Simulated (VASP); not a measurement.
# BP in VASP: notebook, part 2 of 3

VASP 6.6.1.

### Step 4. Single point, PBEsol (engineering shear strain xz +0.0000, normal strain along z +0.0367)

File INCAR:

```
PREC     = Accurate       # precision mode
ENCUT    = 500            # plane-wave cutoff, eV
EDIFF    = 1E-6           # SCF threshold, eV
ISMEAR   = 0              # smearing method
SIGMA    = 0.05           # smearing width, eV
LREAL    = F              # projectors in reciprocal space
LASPH    = T              # aspherical terms in the spheres
NELM     = 120            # most SCF steps
ALGO     = Normal         # electronic algorithm
ISIF     = 2              # what is computed and relaxed
LWAVE    = F              # write WAVECAR
LCHARG   = F              # write CHGCAR
GGA      = PS             # functional
NBANDS   = 11             # bands
GGA_COMPAT= F
```

File KPOINTS:

```
Automatic mesh
0
Gamma
  10 10 10
```

File POSCAR:

```
BP
1.0
    0.0000000000      2.3429188950      2.2599777129
    2.2599777129      0.0000000000      2.2599777129
    2.2599777129      2.3429188950      0.0000000000
B P
1 1
Direct
    0.0000000000      0.0000000000      0.0000000000
    0.7500000000      0.7500000000      0.7500000000
```

Potentials or basis: VASP PAW PBE potentials, release 64 (B, P).

Launch:

```
> cat potpaw_PBE.64/B/POTCAR potpaw_PBE.64/P/POTCAR > POTCAR
> mpirun -np 1 vasp_std > vasp.out
```

OUTCAR:

```text
PREC = Accurate
   ENCUT = 500
   EDIFF = 1E-6
   ISMEAR = 0
   LREAL = F
   LASPH = T
   NELM = 120
   ISIF = 2
   GGA = PS

 ion  position               nearest neighbor table
   1  0.000  0.000  0.000-   2 1.98   2 1.98   2 1.98   2 1.98
   2  0.750  0.750  0.750-   1 1.98   1 1.98   1 1.98   1 1.98

  LATTYP: Found a body centered tetragonal cell.
 ALAT       =     3.1960911322
 C/A-ratio  =     1.4661152001

  Lattice vectors:

 A1 = (   0.0000000000,  -2.3429188950,   2.2599777129)
 A2 = (   0.0000000000,  -2.3429188950,  -2.2599777129)
 A3 = (   2.2599777129,   2.3429188950,   0.0000000000)

Analysis of symmetry for initial positions (statically):
=====================================================================
 Subroutine PRICEL returns:
 Original cell was already a primitive cell.

 Routine SETGRP: Setting up the symmetry group for a
 body centered tetragonal supercell.

 Subroutine GETGRP returns: Found  8 space group operations
 (whereof  8 operations were pure point group operations)
 out of a pool of 16 trial point group operations.

The static configuration has the point symmetry D_2d.

Analysis of symmetry for dynamics (positions and initial velocities):
=====================================================================
 Subroutine PRICEL returns:
 Original cell was already a primitive cell.

 Routine SETGRP: Setting up the symmetry group for a
 body centered tetragonal supercell.

 Subroutine GETGRP returns: Found  8 space group operations
 (whereof  8 operations were pure point group operations)
 out of a pool of 16 trial point group operations.

The dynamic configuration has the point symmetry D_2d.

 Subroutine INISYM returns: Found  8 space group operations
 (whereof  8 operations are pure point group operations),
 and found     1 'primitive' translations

----------------------------------------------------------------------------------------

                                     Primitive cell

  volume of cell :      23.9329

  direct lattice vectors                    reciprocal lattice vectors
     0.000000000  2.342918895  2.259977713    -0.221241120  0.213409009  0.221241120
     2.259977713  0.000000000  2.259977713     0.221241120 -0.213409009  0.221241120
     2.259977713  2.342918895  0.000000000     0.221241120  0.213409009 -0.221241120

  length of vectors
     3.255267763  3.196091132  3.255267763     0.378732982  0.378732982  0.378732982

  position of ions in fractional coordinates (direct lattice)
     0.000000000  0.000000000  0.000000000
     0.750000000  0.750000000  0.750000000

  ion indices of the primitive-cell ions
   primitive index   ion index
                 1           1
                 2           2

----------------------------------------------------------------------------------------

 KPOINTS: Automatic mesh

Automatic generation of k-mesh.
 Grid dimensions read from file:
 generate k-points for:   10   10   10

 Generating k-lattice:

  Cartesian coordinates                     Fractional coordinates (reciprocal lattice)
    -0.022124112  0.021340901  0.022124112     0.100000000  0.000000000 -0.000000000
     0.022124112 -0.021340901  0.022124112     0.000000000  0.100000000  0.000000000
     0.022124112  0.021340901 -0.022124112    -0.000000000  0.000000000  0.100000000

  Length of vectors
     0.037873298  0.037873298  0.037873298

  Shift w.r.t. Gamma in fractional coordinates (k-lattice)
     0.000000000  0.000000000  0.000000000

 Subroutine IBZKPT returns following result:
 ===========================================

 Found    102 irreducible k-points:

 Following reciprocal coordinates:
            Coordinates               Weight
  0.000000  0.000000  0.000000      1.000000
  0.100000  0.000000  0.000000      8.000000
  0.200000  0.000000  0.000000      8.000000
  0.300000  0.000000  0.000000      8.000000
  0.400000  0.000000  0.000000      8.000000
  0.500000  0.000000  0.000000      4.000000
[... 16 lines left out ...]
  0.300000  0.300000  0.000000      4.000000
  0.400000  0.300000 -0.000000     16.000000
 [... further k-points ...]
   k-points           NKPTS =    102   k-points in BZ     NKDIM =    102   number of bands    NBANDS=     11
   number of dos      NEDOS =    301   number of ions     NIONS =      2
   total plane-waves  NPLWV =  13824
   dimension x,y,z NGX =    24 NGY =   24 NGZ =   24
   dimension x,y,z NGXF=    48 NGYF=   48 NGZF=   48
   ions per type =               1   1
   NGX,Y,Z   is equivalent  to a cutoff of  12.26, 12.48, 12.26 a.u.
   NGXF,Y,Z  is equivalent  to a cutoff of  24.51, 24.97, 24.51 a.u.
 SYSTEM =  unknown system
   PREC   = accura    normal or accurate (medium, high low for compatibility)
   ISTART =      0    job   : 0-new  1-cont  2-samecut
   ICHARG =      2    charge: 1-file 2-atom 10-const
   ISPIN  =      1    spin polarized calculation?
   LNONCOLLINEAR =      F non collinear calculations
   LSORBIT =      F    spin-orbit coupling
   LASPH  =      T    aspherical Exc in radial PAW
   ENCUT  =  500.0 eV  36.75 Ry    6.06 a.u.   5.94  5.83  5.94*2*pi/ulx,y,z
   NELM   =    120;   NELMIN=  2; NELMDL= -5     # of ELM steps
   EDIFF  = 0.1E-05   stopping-criterion for ELM
   LREAL  =      F    real-space projection
   EDIFFG = 0.1E-04   stopping-criterion for IOM
   NSW    =      0    number of steps for IOM
   IBRION =     -1    ionic relax: 0-MD 1-quasi-New 2-CG
   NFREE  =      0    steps in history (QN), initial steepest desc. (CG)
   ISIF   =      2    stress and relaxation
   ISYM   =      2    0-nonsym 1-usesym 2-fastsym
   POTIM  = 0.5000    time-step for ionic-motion
   TEBEG  =    0.0;   TEEND  =   0.0 temperature during run
   PSTRESS=    0.0 pullay stress
   NELECT =       8.0000    total number of electrons
   NUPDOWN=      -1.0000    fix difference up-down
   EMIN   =  10.00;   EMAX   =-10.00  energy-range for DOS
   EFERMI =   0.00;   METHOD = LEGACY
   ISMEAR =     0;   SIGMA  =   0.05  broadening in eV -4-tet -1-fermi 0-gaus
   EFERMI_NEDOS =   21; number of points for ismear=-14 and -15
   IALGO  =     38    algorithm
   IMIX   =      4    mixing-type and parameters
     AMIX     =   0.40;   BMIX     =  1.00
     AMIX_MAG =   1.60;   BMIX_MAG =  1.00
  volume/ion in A,a.u.               =      11.97        80.75
  Fermi-wavevector in a.u.,A,eV,Ry     =   1.136160  2.147032 17.563222  1.290860
  Thomas-Fermi vector in A             =   2.272865
   LORBIT       =      0    0 simple, 1 ext, 2 COOP (PROOUT), +10 PAW based schemes
   GGA     = PS    functional components
   LHFCALC =     F    Hartree Fock is set to
   AEXX    =    0.0000 exact exchange contribution
   IVDW    =     0    specifies the selected vdW correction
   LEPSILON=     F    determine dielectric tensor
   LRPA    =     F    only Hartree local field effects (RPA)
 non-spin polarized calculation
 Gauss-broadening in eV      SIGMA  =   0.05
  energy-cutoff  :      500.00
  volume of cell :       23.93
 maximum number of plane-waves:       620
   NGX = 11   NGY = 11   NGZ = 11

 number of electron       8.0000000 magnetization

 Free energy of the ion-electron system (eV)
  ---------------------------------------------------
  ext. energy  EPLUGINS =         0.00000000
  ---------------------------------------------------
  free energy    TOTEN  =       -13.64160810 eV

  energy without entropy =      -13.64160810  energy(sigma->0) =      -13.64160810

 E-fermi :   7.5576     XC(G=0): -10.9459

 val. band max:        7.2467310134   @ k =   0.0000   0.0000   0.0000
 cond. band min:       8.1396221441   @ k =   0.4000   0.4000   0.0000
 fundamental gap:      0.8928911307
 Fermi energy:         7.5575993743

 k-point     1 :       0.0000    0.0000    0.0000
  band No.  band energies     occupation
      1      -8.1600      2.00000
      2       6.8835      2.00000
      3       7.2467      2.00000
      4       7.2467      2.00000
      5      10.3890      0.00000
      6      10.3890      0.00000
      7      10.5859      0.00000
      8      14.0836      0.00000
      9      18.2053      0.00000
     10      18.6776      0.00000
     11      19.6531      0.00000
[... 309 lines left out ...]
 k-point    24 :       0.4000    0.3000   -0.0000
  band No.  band energies     occupation
      1      -5.2091      2.00000
      2       1.1015      2.00000
      3       3.0818      2.00000
      4       3.5547      2.00000
      5       8.7110      0.00000
      6      10.5258      0.00000
      7      15.9372      0.00000
      8      16.8641      0.00000
      9      20.7618      0.00000
     10      22.2604      0.00000
     11      23.7730      0.00000

 [... further k-points ...]

------------------------ aborting loop because EDIFF is reached ----------------------------------------

  FORCE on cell =-STRESS in cart. coord.  units (eV):
  Direction    XX          YY          ZZ          XY          YZ          ZX
  --------------------------------------------------------------------------------------
  -------------------------------------------------------------------------------------
  Total       -0.3504939     -1.8054741     -0.3504939      0.0000000      0.0000000      0.0000000
  in kB      -23.4636482   -120.8665906    -23.4636482      0.0000000      0.0000000      0.0000000
  external PRESSURE =     -55.9312957 kB  Pullay stress =       0.0000000 kB

 VOLUME and BASIS-vectors are now :
 -----------------------------------------------------------------------------
  energy-cutoff  :      500.00
  volume of cell :       23.93
      direct lattice vectors                 reciprocal lattice vectors
     0.000000000  2.342918895  2.259977713    -0.221241120  0.213409009  0.221241120
     2.259977713  0.000000000  2.259977713     0.221241120 -0.213409009  0.221241120
     2.259977713  2.342918895  0.000000000     0.221241120  0.213409009 -0.221241120

 POSITION                                       TOTAL-FORCE (eV/Angst)
 -----------------------------------------------------------------------------------
      0.00000      0.00000      0.00000         0.000000      0.000000      0.000000
      3.38997      3.51438      3.38997        -0.000000     -0.000000     -0.000000
 -----------------------------------------------------------------------------------
    total drift:                               -0.000000     -0.000000     -0.000000

  FREE ENERGIE OF THE ION-ELECTRON SYSTEM (eV)
  ---------------------------------------------------
  free  energy   TOTEN  =       -13.6416081016 eV

  energy  without entropy=      -13.6416081016  energy(sigma->0) =      -13.64160810
```

It took 25 s on 1 thread of Intel Xeon 8259CL, shared host; peak memory 0.15 GiB.

What came out:

```
Free energy            : -13.6416 eV
Pressure               : -5.6 GPa
Band gap on the k mesh : 0.89 eV (least direct gap 3.14 eV)
```

Caveat: the cell differs from its parent crystal (engineering shear strain xz +0.0000, normal strain along z +0.0367); the stress differs along the axes, from -12 to -2 GPa; the PAW data sets were made with another functional, which shifts forces and pressure a little.

### Step 5. Single point, PBEsol (engineering shear strain xz +0.0000, normal strain along z +0.0733)

File INCAR:

```
SYSTEM = BP
PREC = Accurate ; ENCUT = 500
EDIFF = 1E-6 ; ISMEAR = 0
SIGMA = 0.05 ; LREAL = .False.
LASPH = .True. ; NELM = 120
ALGO = Normal ; ISIF = 2
LWAVE = .False. ; LCHARG = .True.
GGA = PS ; LELF = .True.
LVHAR = .True. ; NBANDS = 11
GGA_COMPAT = .False.
```

File KPOINTS:

```
regular mesh
0
Gamma
  10 10 10
  0 0 0
```

File POSCAR:

```
BP
1.0
    0.0000000000      2.4256340793      2.2599777129
    2.2599777129      0.0000000000      2.2599777129
    2.2599777129      2.4256340793      0.0000000000
B P
1 1
Direct
    0.0000000000      0.0000000000      0.0000000000
    0.7500000000      0.7500000000      0.7500000000
```

Launch:

```
> cat potpaw_PBE.64/B/POTCAR potpaw_PBE.64/P/POTCAR > POTCAR
> mpirun -np 1 vasp_std > vasp.out
```

Run time: 27 s. Hardware: 1 thread of Intel Xeon 8259CL, shared host; peak memory 0.15 GiB.

Results (log left out):

```
Free energy            : -13.5484 eV
Pressure               : -10.4 GPa
Band gap on the k mesh : 0.69 eV (least direct gap 2.93 eV)
```

Stress tensor (GPa, compression positive):
```
 -3.95   0.00   0.00
  0.00 -23.24   0.00
  0.00   0.00  -3.95
```

Levels at points of the mesh, in eV from the valence-band top:
```tsv
k point	band 1	band 2	band 3	band 4	band 5	band 6	band 7	band 8	band 9
(0.00, 0.00, 0.00)	-15.23	-0.73	0.00	0.00	2.93	2.93	3.31	6.13	10.56
(0.50, 0.00, 0.00)	-12.09	-8.92	-2.39	-1.48	2.69	4.52	4.69	9.53	13.37
(0.50, 0.50, 0.00)	-10.44	-8.34	-4.46	-4.32	0.86	1.03	10.49	11.74	13.86
(0.50, 0.00, 0.50)	-11.08	-8.93	-3.70	-3.70	1.61	1.97	11.28	11.28	13.65
```

Caveat: the cell differs from its parent crystal (engineering shear strain xz +0.0000, normal strain along z +0.0733); the stress differs along the axes, from -23 to -4 GPa; semilocal functionals underestimate gaps, and a narrow one can read as zero; the PAW data sets were made with another functional, which shifts forces and pressure a little. A k mesh can miss the band edges.

### Step 6. Relaxation of the atoms, PBEsol (engineering shear strain xz +0.0000, normal strain along z +0.0000)

File INCAR:

```
SYSTEM = BP
PREC = Accurate
ENCUT = 450
EDIFF = 1E-7
ISMEAR = 0
SIGMA = 0.05
LREAL = .FALSE.
LASPH = .TRUE.
NELM = 120
ALGO = Normal
ISIF = 2
LWAVE = .FALSE.
LCHARG = .FALSE.
GGA = PS
IBRION = 2
NSW = 50
EDIFFG = -0.01
GGA_COMPAT = .FALSE.
NELMIN = 4
```

File KPOINTS:

```
Automatic mesh
0
G
  10 10 10
  0 0 0
```

File POSCAR:

```
BP
1.0
    0.0000000000      2.2599777129      2.2599777129
    2.2599777129      0.0000000000      2.2599777129
    2.2599777129      2.2599777129      0.0000000000
B P
1 1
Direct
    0.0000000000      0.0000000000      0.0000000000
    0.7500000000      0.7500000000      0.7500000000
```

Potentials or basis: VASP PAW PBE potentials, release 64 (B, P).

Launch:

```
> cat potpaw_PBE.64/B/POTCAR potpaw_PBE.64/P/POTCAR > POTCAR
> mpirun -np 1 vasp_std > vasp.out
```

It took 12 s on 1 thread of Intel Xeon 8259CL, shared host; peak memory 0.13 GiB.

Results (log left out):

```
Free energy             : -13.6730 eV
Pressure after relaxing : 0.2 GPa
Band gap on the k mesh  : 1.12 eV (least direct gap 3.37 eV)
```

Final structure:
```
CELL_PARAMETERS angstrom
0.00000 2.25998 2.25998
2.25998 0.00000 2.25998
2.25998 2.25998 0.00000
ATOMIC_POSITIONS crystal
B 0.00000 0.00000 0.00000
P 0.75000 0.75000 0.75000
```

Levels at points of the mesh, in eV from the valence-band top:
```tsv
k point	band 2	band 3	band 4	band 5	band 6	band 7
(0.00, 0.00, 0.00)	0.00	0.00	0.00	3.37	3.37	3.37
(0.50, 0.00, 0.00)	-9.18	-1.78	-1.78	3.80	4.66	4.66
(0.50, 0.50, 0.00)	-8.66	-4.19	-4.19	1.20	1.51	12.21
```

Caveat: the cell differs from its parent crystal (engineering shear strain xz +0.0000, normal strain along z +0.0000); the relaxation stopped at its first step, so nothing moved; the PAW data sets were made with another functional, which shifts forces and pressure a little. A k mesh can miss the band edges.

(Part 2 of 3 ends here.)
